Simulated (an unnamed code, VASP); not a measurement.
**NiO: VASP beside the unnamed code**

File POSCAR:

```
NiO
1.0
    0.0000000000      2.0859016414      2.0859016414
    2.0859016414      0.0000000000      2.0859016414
    2.0859016414      2.0859016414      0.0000000000
Ni O
1 1
Direct
    0.0000000000      0.0000000000      0.0000000000
    0.5000000000      0.5000000000      0.5000000000
```

Contents of INCAR.step1:

```
SYSTEM = NiO
PREC = Accurate
ENCUT = 520
EDIFF = 1E-5
ISMEAR = -1
SIGMA = 0.05
LREAL = .FALSE.
LASPH = .TRUE.
NELM = 150
ALGO = Normal
ISIF = 2
LWAVE = .TRUE.
ISPIN = 2
MAGMOM = 1 0
LORBIT = 11
LMAXMIX = 4
GGA = PE
NBANDS = 19
```

The input INCAR.step2:

```
SYSTEM = NiO
PREC = Accurate
ENCUT = 520
EDIFF = 1E-6
ISMEAR = -1
SIGMA = 0.05
LREAL = .FALSE.
LASPH = .TRUE.
NELM = 150
ALGO = Normal
ISIF = 2
LWAVE = .FALSE.
LCHARG = .TRUE.
ISPIN = 2
MAGMOM = 1 0
LORBIT = 11
LMAXMIX = 4
METAGGA = R2SCAN
LHFCALC = .TRUE.
AEXX = 0.25
LMIXTAU = .TRUE.
PRECFOCK = Normal
LELF = .TRUE.
LVHAR = .TRUE.
ISTART = 1
NBANDS = 19
```

Contents of KPOINTS:

```
regular mesh
0
G
  6 6 6
  0 0 0
```

File input.yaml:

```yaml
crystal:
  lattice:
    - [0.0, 2.0859016414, 2.0859016414]
    - [2.0859016414, 0.0, 2.0859016414]
    - [2.0859016414, 2.0859016414, 0.0]
  atoms:
    - { symbol: Ni, position: [0.0, 0.0, 0.0], spin: 1.0 }
    - { symbol: O, position: [0.5, 0.5, 0.5] }
hamiltonian:
  xc: r2scan0
  pseudopotentials: { kind: paw }
magnetization:
  spin_polarized: true
kpoints:
  mp_grid: { grid: [6, 6, 6] }
scf:
  occupations: { method: fermi_dirac, width: 0.05 }
  n_extra_bands: 6
output:
  forces: true
  stress: true
  eigenvalues: true
  dos: { projected: true, de: 0.05 }
```

Alike in both runs: functional r2SCAN0; k mesh 6 × 6 × 6; occupations fermi-dirac, width 0.05 eV; collinear spin.

|  | VASP | unnamed code |
| --- | --- | --- |
| version | VASP 6.6.1 | unnamed code |
| potentials or method | VASP PAW PBE potentials, release 64 (Ni, O) | unnamed-code PAW |
| plane-wave cutoff (eV) | 520 | 500 |
| valence electrons in the cell | 16 | 24 |
| task | single point | projected density of states |

The unnamed code gave:

```
gap on the k mesh at the Fermi level (eV)                     : 4.88
least direct gap on the mesh (eV)                             : 5.95
pressure (GPa)                                                : 0.1
net moment per atom (μB)                                      : 1.00
size of the moment on the site where the two differ most (μB) : 1.76
```

Q: What did VASP give for the same quantities?

A: gap on the k mesh at the Fermi level (eV): 4.89; least direct gap on the mesh (eV): 5.88; pressure (GPa): 0.5; net moment per atom (μB): 1.00; size of the moment on the site where the two differ most (μB): 1.78.

VASP's potentials were made for PBE, not for r2SCAN0. Site moments also hang on the region over which each program counts them. VASP's potentials hold 16 valence electrons a cell and the unnamed code's 24, so a difference there can come from the potentials and not from the codes.

The k mesh is coarse, so the values compare programs but aren't converged. Noted on the unnamed code's run: the magnetic or orbital state may not be the lowest.

Cost of the runs:

- unnamed code: 35 s of wall time on 2 threads of an Intel Xeon Platinum 8259CL (Skylake/Cascade Lake), started by `dft run input.yaml --threads 2 --pin off --max-ram 5632MiB --backend cpu --events-out ev --progress --plain --runs-dir out`.

Each run was timed once on a host shared with other jobs, which can slow it. A run may also have computed things that aren't shown. The unnamed code was a development build. These times show the scale of the cost.
